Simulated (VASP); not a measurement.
**WSe2: single point with PBE+D3(BJ)**

System: WSe2, a slab with vacuum.

```
Se W
1.0
     3.28549    0.00000    0.00000
    -1.64275    2.84532    0.00000
     0.00000    0.00000   24.23865
Se W
4 2
Direct
  0.33333 0.66667 0.18565
  0.33333 0.66667 0.32466
  0.66667 0.33333 0.44059
  0.66667 0.33333 0.57960
  0.66667 0.33333 0.25516
  0.33333 0.66667 0.51009
```

This cell differs from its parent crystal: layers slid over each other.

```json
{"Program": "VASP 6.6.1", "Task": "single point", "Functional": "PBE", "Dispersion": "D3(BJ)", "Potentials or basis": "VASP PAW PBE potentials, release 64 (Se, W_sv)", "Cutoff": "520 eV", "k mesh": "9 × 9 × 1", "Occupations": "gaussian, width 0.05 eV", "Spin": "no spin polarisation", "Dipole correction": "yes", "Further INCAR settings": "ALGO = Normal; EDIFF = 1e-07; NBANDS = 35"}
```

| Item | Value |
| --- | --- |
| Largest force | 0.138 eV/Å |
| Band gap on the k mesh | 1.17 eV (least direct gap 1.59 eV) |
| Dispersion energy per atom | -0.412 eV |

Forces in eV/Å, atoms in the order of the input:
```
Se   0.000  0.000 -0.029
Se   0.000  0.000 -0.138
Se   0.000  0.000  0.138
Se   0.000  0.000  0.029
W    0.000  0.000 -0.034
W    0.000  0.000  0.034
```

Levels at points of the mesh, in eV from the valence-band top:
| k point | band 23 | band 24 | band 25 | band 26 | band 27 | band 28 | band 29 | band 30 |
| --- | --- | --- | --- | --- | --- | --- | --- | --- |
| (0.00, 0.00, 0.00) | -1.47 | -1.47 | -0.90 | 0.00 | 2.56 | 2.56 | 2.67 | 2.67 |

Run time: 70 s on 1 thread of Intel(R) Xeon(R) 6975P-C (Granite Rapids), with other jobs on the host, peak memory 0.35 GiB.

Caveat: the cell differs from its parent crystal (layers slid over each other); spin-orbit coupling is left out, which moves the levels of the heavy elements.
